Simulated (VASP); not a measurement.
A run of VASP 6.6.1 is set up as follows.

Contents of INCAR:

```
SYSTEM = Zr27SiH4O54
  PREC = Accurate
  ENCUT = 520
  EDIFF = 1E-6
  ISMEAR = 0
  SIGMA = 0.03
  LREAL = Auto
  LASPH = .True.
  NELM = 120
  ALGO = Normal
  ISIF = 2
  LWAVE = .False.
  LCHARG = .True.
  GGA = RE
  IVDW = 12
  LELF = .True.
  LVHAR = .True.
  NBANDS = 377
  GGA_COMPAT = .False.
  NELMDL = -8
  NCORE = 4
```

The input KPOINTS:

```
regular mesh
0
Gamma
  1 1 1
  0 0 0
```

POSCAR

```
Zr27SiH4O54
1.0
   10.7975205487      0.0000000000      0.0000000000
    5.3987602744      9.3509270931      0.0000000000
    0.0000000000      0.0000000000     22.8467821754
Zr O H Si
27 54 4 1
Direct
    0.1111111100      0.1111111100      0.1415813500
    0.4444444400      0.1111111100      0.1415813500
    0.7777777800      0.1111111100      0.1415813500
    0.1111111100      0.4444444400      0.1415813500
    0.4444444400      0.4444444400      0.1415813500
    0.7777777800      0.4444444400      0.1415813500
    0.1111111100      0.7777777800      0.1415813500
    0.4444444400      0.7777777800      0.1415813500
    0.7777777800      0.7777777800      0.1415813500
    0.8860452400      0.2235947700      0.2677574700
    0.2227051300      0.2215005300      0.2670754600
    0.5573372100      0.2259371300      0.2696198100
    0.8883455200      0.5548889200      0.2686279600
    0.2232775200      0.5550491900      0.2673922900
    0.5573348000      0.5498693300      0.2697736400
    0.8884136500      0.8899987700      0.2686495400
    0.2226525500      0.8891519400      0.2670582300
    0.5525065400      0.8902329200      0.2683740600
   -0.0005752300     -0.0018527000      0.3957775000
    0.3335964300      0.0000337400      0.3942583900
    0.6686162400     -0.0028661100      0.3970995300
   -0.0006302900      0.3359606900      0.3956467300
    0.3300838800      0.3285292100      0.3944599300
    0.6811514200      0.3260960600      0.4074916100
    0.0091141600      0.6622098400      0.3927986100
    0.3299928300      0.6748126900      0.3943948200
    0.6693878400      0.6688264200      0.3975170500
    0.1106426400      0.1112673900      0.4284447500
    0.4465243100      0.1099805000      0.4289722500
    0.7870248800      0.0918604400      0.4301062200
    0.1096682100      0.4447926400      0.4295141300
    0.3934376400      0.4683477100      0.4506489800
    0.7867226000      0.4547552800      0.4297882700
    0.1097852000      0.7785951700      0.4295995100
    0.4471694100      0.7763380500      0.4287403000
    0.7681652100      0.7823836900      0.4313085500
    0.8888888900      0.2222222200      0.1737381000
    0.2222222200      0.2222222200      0.1737381000
    0.5555555600      0.2222222200      0.1737381000
    0.8888888900      0.5555555600      0.1737381000
    0.2222222200      0.5555555600      0.1737381000
    0.5555555600      0.5555555600      0.1737381000
    0.8888888900      0.8888888900      0.1737381000
    0.2222222200      0.8888888900      0.1737381000
    0.5555555600      0.8888888900      0.1737381000
   -0.0009657200      0.0032877700      0.3025721400
    0.3293677300      0.0019034500      0.3013951700
    0.6617625200      0.0125379100      0.3042959400
   -0.0010564600      0.3309870200      0.3025234200
    0.3351767900      0.3290442700      0.3001364300
    0.6701862500      0.3314272300      0.2914500500
    0.0072070300      0.6632107700      0.2988194500
    0.3349085100      0.6694483800      0.3000435600
    0.6613059200      0.6591231300      0.3046536600
    0.1114298400      0.1109729000      0.2349501900
    0.4446042400      0.1079579600      0.2356261900
    0.7816291000      0.1047714200      0.2349187800
    0.1106278800      0.4423390700      0.2359504700
    0.4400583400      0.4466473600      0.2355217200
    0.7813909400      0.4471294200      0.2349897200
    0.1106260200      0.7803973100      0.2358846900
    0.4447158300      0.7806587100      0.2356079400
    0.7740396000      0.7794820300      0.2391834900
    0.8804009400      0.2263907700      0.3664096300
    0.2237395400      0.2225593400      0.3635834100
    0.5488568500      0.2492326800      0.3690553300
    0.8913288100      0.5627026200      0.3614015300
    0.2290390300      0.5521845900      0.3620615200
    0.5474146900      0.5336112800      0.3690004400
    0.8909293500      0.8796146600      0.3615046200
    0.2238194300      0.8868390800      0.3636600100
    0.5543261900      0.8899987500      0.3614083600
    0.0000000000      0.0000000000      0.1094246000
    0.3333333300      0.0000000000      0.1094246000
    0.6666666700      0.0000000000      0.1094246000
    0.0000000000      0.3333333300      0.1094246000
    0.3333333300      0.3333333300      0.1094246000
    0.6666666700      0.3333333300      0.1094246000
    0.0000000000      0.6666666700      0.1094246000
    0.3333333300      0.6666666700      0.1094246000
    0.6666666700      0.6666666700      0.1094246000
    0.6591003300      0.3380146600      0.4887388700
    0.4760104400      0.3141346200      0.5464502300
    0.4716181000      0.5462147500      0.5457977800
    0.2527193700      0.5375854600      0.5460611600
    0.4039856300      0.4638240100      0.5240605400
```

Potentials or basis: VASP PAW PBE potentials, release 64 (Zr_sv, O, H, Si).

Run with:

```console
$ cat potpaw_PBE.64/Zr_sv/POTCAR potpaw_PBE.64/O/POTCAR potpaw_PBE.64/H/POTCAR potpaw_PBE.64/Si/POTCAR > POTCAR
$ mpirun -np 4 vasp_gam > vasp.out
```

Problem. Predict the largest force.

Solution. 0.690 eV/Å.

Problem. What does it give for the dispersion energy per atom?

Solution. -0.372 eV.

Forces in eV/Å, atoms in the order of the input:
```
Zr  -0.019  0.010  0.362
Zr   0.085 -0.115  0.524
Zr  -0.073 -0.069  0.447
Zr  -0.104  0.027  0.428
Zr   0.097 -0.041  0.475
Zr   0.008  0.108  0.455
Zr  -0.075  0.078  0.426
Zr   0.143 -0.032  0.526
Zr  -0.069  0.038  0.614
Zr   0.020 -0.011  0.021
Zr  -0.006 -0.004  0.010
Zr  -0.005  0.009 -0.014
Zr   0.007 -0.008  0.014
Zr   0.007  0.001  0.007
Zr  -0.013  0.011 -0.008
Zr   0.015 -0.003  0.004
Zr   0.001  0.003  0.012
Zr  -0.011  0.004  0.019
Zr   0.006 -0.001 -0.011
Zr   0.003 -0.013 -0.003
Zr  -0.026 -0.003 -0.002
Zr  -0.004  0.005  0.000
Zr  -0.014 -0.018 -0.007
Zr  -0.002  0.011  0.065
Zr   0.000 -0.008 -0.001
Zr   0.016  0.007 -0.019
Zr  -0.021  0.007 -0.013
O    0.006  0.000  0.106
O    0.012  0.011  0.100
O   -0.008 -0.009  0.097
O   -0.002  0.004  0.099
O   -0.008  0.016  0.011
O   -0.002  0.008  0.092
O   -0.010  0.002  0.101
O    0.002 -0.013  0.100
O    0.030 -0.002  0.126
O   -0.124  0.089  0.237
O    0.072  0.023  0.009
O    0.043  0.074  0.490
O    0.288  0.430 -0.011
O   -0.225  0.122  0.013
O   -0.045 -0.083  0.492
O   -0.252 -0.474 -0.006
O    0.028 -0.070  0.013
O    0.226 -0.124 -0.126
O   -0.004 -0.013 -0.019
O   -0.001 -0.001 -0.015
O    0.001  0.007 -0.018
O    0.006  0.003 -0.021
O    0.001 -0.006 -0.015
O   -0.005 -0.006  0.039
O   -0.010  0.010 -0.019
O   -0.003  0.004 -0.012
O   -0.003  0.001 -0.008
O    0.002  0.006  0.015
O    0.010  0.003  0.011
O   -0.010  0.004  0.005
O   -0.003 -0.001  0.014
O    0.002 -0.001  0.002
O   -0.005  0.003  0.005
O   -0.006 -0.002  0.013
O    0.006 -0.012  0.010
O   -0.010  0.002  0.007
O    0.000 -0.002 -0.042
O   -0.005  0.002 -0.042
O    0.018  0.023 -0.029
O    0.008 -0.006 -0.027
O    0.009 -0.001 -0.028
O   -0.005 -0.010 -0.029
O    0.011 -0.006 -0.027
O    0.000  0.011 -0.042
O   -0.009  0.007 -0.039
O    0.030 -0.029 -0.642
O   -0.023  0.019 -0.648
O   -0.008 -0.051 -0.685
O    0.044 -0.007 -0.643
O   -0.036  0.026 -0.658
O   -0.011  0.006 -0.672
O   -0.006 -0.004 -0.689
O   -0.041  0.013 -0.658
O    0.045  0.028 -0.688
H    0.004 -0.005 -0.020
H   -0.003  0.015 -0.002
H   -0.002 -0.002 -0.004
H   -0.008  0.006 -0.020
Si   0.022 -0.028  0.062
```

Caveat: the k points lie up to 0.67 Å⁻¹ apart; there is no dipole correction, which matters where the two faces differ; the PAW data sets were made with another functional, which shifts forces and pressure a little.

The revPBE+D3(BJ) single point behind this (86 atoms in its input) took 9.8 min of wall time on 4 MPI ranks of AMD EPYC 7R43 (Zen 3). The host was shared with other jobs, which can slow a run.
